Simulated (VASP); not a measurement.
Here is a VASP 6.6.1 calculation.

The input INCAR:

```
PREC     = Accurate       # precision mode
ENCUT    = 520            # plane-wave cutoff, eV
EDIFF    = 1E-6           # SCF threshold, eV
ISMEAR   = 0              # smearing method
SIGMA    = 0.1            # smearing width, eV
LREAL    = False          # projectors in reciprocal space
LASPH    = True           # aspherical terms in the spheres
NELM     = 100            # most SCF steps
ALGO     = Normal         # electronic algorithm
ISIF     = 2              # what is computed and relaxed
LWAVE    = False          # write WAVECAR
LCHARG   = False          # write CHGCAR
GGA      = PE             # functional
NBANDS   = 72             # bands
```

File KPOINTS:

```
regular mesh
0
Gamma
  4 4 2
```

The input POSCAR:

```
Sn2PbS3
1.0
    7.3948348368      0.0000000000      0.0000000000
    0.0000000000      4.2323101630      0.0000000000
   -0.2571909867      0.0000000000     10.2583835707
Sn Pb S
4 2 6
Direct
    0.9281838202      0.5276354754      0.1566745191
    0.3987604185      0.0299957092      0.1728088969
    0.0718161798      0.0276354754      0.8433254809
    0.6012395815      0.5299957092      0.8271911031
    0.2582537446      0.5118388768      0.4995279170
    0.7417462554      0.0118388768      0.5004720830
    0.1026844737      0.9776764765      0.3197413749
    0.5588662875      0.4751803192      0.3369626933
    0.2232606452      0.4779528228      0.0111660464
    0.7767393548      0.9779528228      0.9888339536
    0.8973155263      0.4776764765      0.6802586251
    0.4411337125      0.9751803192      0.6630373067
```

Potentials or basis: VASP PAW PBE potentials, release 64 (Sn_d, Pb_d, S).

Command:

```bash
$ cat potpaw_PBE.64/Sn_d/POTCAR potpaw_PBE.64/Pb_d/POTCAR potpaw_PBE.64/S/POTCAR > POTCAR
$ mpirun -np 1 vasp_std > vasp.out
```

Task: Predict the largest force.

Result: 0.021 eV/Å.

Task: Estimate the pressure.

Result: -0.1 GPa.

Task: Predict the band gap on the k mesh.

Result: 1.01 eV (least direct gap 1.08 eV).

Forces in eV/Å, atoms in the order of the input:
```
Sn  -0.009 -0.008  0.011
Sn   0.010 -0.005  0.016
Sn   0.009 -0.008 -0.011
Sn  -0.010 -0.005 -0.016
Pb   0.021 -0.005  0.000
Pb  -0.021 -0.005  0.000
S   -0.007  0.002 -0.004
S   -0.006  0.005 -0.006
S    0.016  0.012 -0.003
S   -0.016  0.012  0.003
S    0.007  0.002  0.004
S    0.006  0.005  0.006
```

Caveat: spin-orbit coupling is left out, which moves the levels of the heavy elements. A k mesh can miss the band edges.

Time and hardware: the PBE single point behind this (12 atoms in its input) took 7.7 min on one MPI rank of Intel Xeon (Emerald Rapids). The host was shared with other jobs.
